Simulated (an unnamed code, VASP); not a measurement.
## Al3Cu2 in VASP and in the unnamed code

```
Al Cu
1.0
     4.09859    0.00000    0.00000
    -2.04929    3.54948    0.00000
     0.19928    0.00000    4.98210
Al Cu
3 2
Direct
  0.00000 0.00000 0.00000
  0.33293 0.66664 0.35160
  0.66707 0.33336 0.64840
  0.33169 0.66679 0.84254
  0.66831 0.33321 0.15746
```

Change from the starting cell: shear of c along a, cell held, atoms relaxed: +4.0 %.

Alike in both runs: functional PBEsol; k mesh 12 × 12 × 8; occupations gaussian, width 0.1 eV; no spin polarisation.

The unnamed code relaxed the structure, and its values are those at the end. VASP's run is a single point on that final structure, the one shown.

|  | VASP | unnamed code |
| --- | --- | --- |
| version | VASP 6.6.1 | unnamed code |
| potentials or method | VASP PAW PBE potentials, release 64 (Al, Cu) | scalar-relativistic, plane waves, PAW |
| plane-wave cutoff (eV) | 520 | 420 |
| valence electrons in the cell | 31 | 47 |

VASP gave:

- gap on the k mesh at the Fermi level (eV): none
- pressure (GPa): 0.8

Question: Which values does the unnamed code return?

Answer: gap on the k mesh at the Fermi level (eV): none; pressure (GPa): 0.2.

VASP's potentials were made for PBE, not for PBEsol. A gap of «none» marks a metal or a gap that the smearing closes. VASP's potentials hold 31 valence electrons a cell and the unnamed code's 47, so a difference there can come from the potentials and not from the codes. The unnamed code's warnings: stress scf threshold loose.

Run times:

|  | VASP | unnamed code |
| --- | --- | --- |
| wall time | not given | 65 s |
| run on | 1 core | 1 thread |
| processor | AMD EPYC 9R45 (Zen 5) | AMD EPYC 9R45 (Zen 5) |
| launch command | `mpirun -np 1 vasp_std > vasp.out` | `dft run input.yaml --threads 1 --pin off --max-ram 2560MiB --backend cpu --events-out ev --progress --plain --runs-dir out` |

Each time is that of a single run on a shared host, so it is rough. The unnamed code's time covers its whole relaxation, of 3 steps. The unnamed code was a development build.
